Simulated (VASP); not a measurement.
Write the native input for VASP 6.6.1 that does the following.

```
Task                   : single point
Functional             : PBEsol
Potentials or basis    : VASP PAW PBE potentials, release 64 (C, Ag)
Cutoff                 : 520 eV
k mesh                 : 2 × 2 × 1
Occupations            : fermi-dirac, width 0.02 eV
Spin                   : collinear spin
Starting moments       : [0.0, 0.0, 0.0, 0.0, 0.0, 0.0, 0.0, 0.0, 0.0, 0.0, 0.0, 0.0, 0.0, 0.0, 0.0, 0.0, 0.0, 0.0, 0.07] μB
Dipole correction      : no
Further INCAR settings : LREAL = Auto; ALGO = Normal; EDIFF = 1e-07; NBANDS = 60
```

The structure of AgC18 lies in POSCAR:

```
AgC18
1.0
    7.3980000000      0.0000000000      0.0000000000
   -3.6990000000      6.4068560000      0.0000000000
    0.0000000000      0.0000000000     12.0000000000
C Ag
18 1
Direct
   -0.0030492160     -0.0092692890      0.0807803333
    0.2199187808      0.1022155016      0.0803808333
   -0.0023260648      0.3251137531      0.0803212500
    0.2179216633      0.4343323777      0.0824581667
   -0.0023329751      0.6570531630      0.0803089167
    0.2179284592      0.7680896839      0.0824406667
    0.3312541895     -0.0078717237      0.0806449167
    0.5522283202      0.1025988410      0.0806592500
    0.3312459072      0.3236194165      0.0806570833
    0.5522351391      0.4341277531      0.0806708333
    0.3286321867      0.6565744571      0.0883420833
    0.5548920294      0.7697029557      0.0882117500
    0.6655322397     -0.0081612573      0.0824021667
    0.8857950802      0.1010973245      0.0803101667
    0.6635619468      0.3240352210      0.0804059167
    0.8865312076      0.4355217286      0.0807847500
    0.6655413148      0.6581902262      0.0824245833
    0.8857891515      0.7691922528      0.0803116667
    0.4389570310      0.7120854597      0.2824841667
```

These files were run (other wordings do the same):

INCAR

```
SYSTEM = AgC18
  PREC = Accurate
  ENCUT = 520
  EDIFF = 1E-7
  ISMEAR = -1
  SIGMA = 0.02
  LREAL = Auto
  LASPH = .TRUE.
  NELM = 150
  ALGO = Normal
  ISIF = 2
  LWAVE = .FALSE.
  LCHARG = .TRUE.
  ISPIN = 2
  MAGMOM = 0 0 0 0 0 0 0 0 0 0 0 0 0 0 0 0 0 0 0.07
  LORBIT = 11
  LMAXMIX = 4
  GGA = PS
  LELF = .TRUE.
  LVHAR = .TRUE.
  NBANDS = 60
```

KPOINTS

```
Automatic mesh
0
G
  2 2 1
  0 0 0
```

Potentials or basis: VASP PAW PBE potentials, release 64 (C, Ag).

Launch:

```console
$ cat potpaw_PBE.64/C/POTCAR potpaw_PBE.64/Ag/POTCAR > POTCAR
$ mpirun -np 1 vasp_std > vasp.out
```

It gave:

```yaml
Largest_force: 0.010 eV/Å
Net_moment: 0.47 μB per cell
Site_moments: C -0.01, -0.00, +0.00 (each value once); Ag +0.18 μB
Valence_electrons_inside_the_program's_atomic_spheres: C 2.65, 2.64, 2.62, 2.63 (each value once); Ag 9.73
```

Caveat: the k points lie up to 0.49 Å⁻¹ apart; there is no dipole correction, which matters where the two faces differ; the PAW data sets were made with another functional, which shifts forces and pressure a little.

It took 20 min on 1 thread of Intel Xeon 8259CL (shared host), peak memory 0.89 GiB.
